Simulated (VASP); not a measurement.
Wanted: the native input for a VASP 6.6.1 run.

| Quantity | Value |
| --- | --- |
| Task | single point |
| Functional | PBE |
| Dispersion | D3(BJ) |
| Potentials or basis | VASP PAW PBE potentials, release 64 (Cu, N, C, H) |
| Cutoff | 520 eV |
| k mesh | 4 × 4 × 1 |
| Occupations | gaussian, width 0.1 eV |
| Spin | no spin polarisation |
| Dipole correction | yes |
| Further INCAR settings | LREAL = Auto; ALGO = Normal; EDIFF = 1e-07; NBANDS = 186 |

The structure of Cu27H5C4N lies in POSCAR:

```
Cu27H5C4N
1.0
    7.6685730420      0.0000000000      0.0000000000
    3.8342865210      6.6411790651      0.0000000000
    0.0000000000      0.0000000000     22.1742424462
Cu N C H
27 1 4 5
Direct
    0.1111111111      0.1111111111      0.4058763235
    0.4444444444      0.1111111111      0.4058763235
    0.7777777778      0.1111111111      0.4058763235
    0.1111111111      0.4444444444      0.4058763235
    0.4444444444      0.4444444444      0.4058763235
    0.7777777778      0.4444444444      0.4058763235
    0.1111111111      0.7777777778      0.4058763235
    0.4444444444      0.7777777778      0.4058763235
    0.7777777778      0.7777777778      0.4058763235
   -0.1111111111      0.2222222222      0.5000000000
    0.2222222222      0.2222222222      0.5000000000
    0.5555555556      0.2222222222      0.5000000000
   -0.1111111111      0.5555555556      0.5000000000
    0.2222222222      0.5555555556      0.5000000000
    0.5555555556      0.5555555556      0.5000000000
   -0.1111111111      0.8888888889      0.5000000000
    0.2222222222      0.8888888889      0.5000000000
    0.5555555556      0.8888888889      0.5000000000
    0.0000000000      0.0000000000      0.5941236765
    0.3333333333      0.0000000000      0.5941236765
    0.6666666667      0.0000000000      0.5941236765
    0.0000000000      0.3333333333      0.5941236765
    0.3333333333      0.3333333333      0.5941236765
    0.6666666667      0.3333333333      0.5941236765
    0.0000000000      0.6666666667      0.5941236765
    0.3333333333      0.6666666667      0.5941236765
    0.6666666667      0.6666666667      0.5941236765
    0.3533461629      0.6266410075      0.7113768366
    0.2662293135      0.5007462787      0.7113768366
    0.4253997177      0.2970443287      0.7113768366
    0.6108892870      0.2970443287      0.7113768366
    0.5663577411      0.5007462787      0.7113768366
    0.2720353001      0.7892627331      0.7136317051
    0.1071612627      0.5509991556      0.7136317051
    0.4084011186      0.1654805889      0.7136317051
    0.7594516258      0.1654805889      0.7136317051
    0.6751729150      0.5509991556      0.7136317051
```

One way to write it, as run:

INCAR

```
SYSTEM = Cu27H5C4N
PREC = Accurate
ENCUT = 520
EDIFF = 1E-7
ISMEAR = 0
SIGMA = 0.1
LREAL = Auto
LASPH = .True.
NELM = 100
ALGO = Normal
ISIF = 2
LWAVE = .False.
LCHARG = .False.
LDIPOL = .True.
IDIPOL = 3
DIPOL = 0.5 0.5 0.557
GGA = PE
IVDW = 12
NBANDS = 186
LUSENCCL = .False.
```

KPOINTS

```
regular mesh
0
Gamma
  4 4 1
  0 0 0
```

Potentials or basis: VASP PAW PBE potentials, release 64 (Cu, N, C, H).

The run is started by

```sh
$ cat potpaw_PBE.64/Cu/POTCAR potpaw_PBE.64/N/POTCAR potpaw_PBE.64/C/POTCAR potpaw_PBE.64/H/POTCAR > POTCAR
$ mpirun -np 1 vasp_std > vasp.out
```

It gave:

* Largest force: 2.336 eV/Å
* Band gap on the k mesh: zero (an odd number of electrons rules out a gap without spin polarisation)
* Dispersion energy per atom: -0.310 eV

Run time: 8.3 min on 1 × NVIDIA H100 80GB with 1 thread of AMD EPYC 7R13 Processor (Zen 3), on a shared host, peak memory 2.4 GiB.
